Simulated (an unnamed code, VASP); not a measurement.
# Te in VASP and in the unnamed code

```
Te
1.0
     5.16747    0.00000    0.00000
    -2.58373    4.47516    0.00000
     0.00000    0.00000    3.08942
Te
3
Direct
  0.00000 0.00000 0.00000
  0.33333 0.66667 0.50000
  0.66667 0.33333 0.50000
```

Alike in both runs: task single point; functional LDA; k mesh 8 × 8 × 11; occupations fermi-dirac, width 0.1 eV; no spin polarisation.

|  | VASP | unnamed code |
| --- | --- | --- |
| version | VASP 6.6.1 | unnamed code |
| potentials or method | VASP PAW LDA potentials, release 64 (Te) | plane waves (420 eV) with PAW, scalar-relativistic |
| plane-wave cutoff (eV) | 520 | 420 |
| valence electrons in the cell | 18 | 48 |

```tsv
	VASP	unnamed code	unnamed code less VASP
pressure (GPa)	11.4	11.2	-0.16
traceless stress, the component that is largest in VASP (GPa)	-2.58	-2.55	+0.022
```

The unnamed code warns that its potentials were made for another functional, while VASP's fit it. LDA's correlation is that of Perdew and Zunger in VASP and of Perdew and Wang (1992) in the unnamed code. VASP's potentials hold 18 valence electrons a cell and the unnamed code's 48, so a difference there can come from the potentials and not from the codes.

Neither program's run includes spin-orbit coupling.
